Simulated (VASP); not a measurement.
Write the native input for VASP 6.6.1 that does the following.

| Quantity | Value |
| --- | --- |
| Task | single point |
| Functional | PBEsol |
| Potentials or basis | VASP PAW PBE potentials, release 64 (Sb, Ga_d) |
| Cutoff | 500 eV |
| k mesh | 6 × 6 × 6 |
| Occupations | fermi-dirac, width 0.05 eV |
| Spin | no spin polarisation |
| Dipole correction | no |
| Further INCAR settings | ALGO = Normal; EDIFF = 1e-06; NBANDS = 22 |

The structure of GaSb3 lies in POSCAR:

```
GaSb3
1.0
    0.0000000000      3.6581493658      3.8798188000
    3.6581493658      0.0000000000      3.8798188000
    3.6581493658      3.6581493658      0.0000000000
Sb Ga
3 1
Direct
    0.5000000000      0.5000000000      0.5000000000
    0.7500000000      0.7500000000      0.7500000000
    0.2500000000      0.2500000000      0.2500000000
    0.0000000000      0.0000000000      0.0000000000
```

These files were run (other wordings do the same):

INCAR

```
PREC = Accurate
ENCUT = 500
EDIFF = 1E-6
ISMEAR = -1
SIGMA = 0.05
LREAL = F
LASPH = T
NELM = 120
ALGO = Normal
ISIF = 2
LWAVE = F
LCHARG = F
GGA = PS
NBANDS = 22
GGA_COMPAT = F
```

KPOINTS

```
Automatic mesh
0
Gamma
  6 6 6
```

Potentials or basis: VASP PAW PBE potentials, release 64 (Sb, Ga_d).

Run with:

```bash
$ cat potpaw_PBE.64/Sb/POTCAR potpaw_PBE.64/Ga_d/POTCAR > POTCAR
$ mpirun -np 1 vasp_std > vasp.out
```

It gave:

* Pressure: -3.3 GPa
* Band gap on the k mesh: zero (bands 14 and 15 overlap by 3.94 eV)

Caveat: the cell stands under tension; the PAW data sets were made with another functional, which shifts forces and pressure a little; spin-orbit coupling is left out, which moves the levels of the heavy elements.

Run time: 56 s on 1 thread of Intel Xeon 8259CL, with other jobs on the host, peak memory 0.27 GiB.
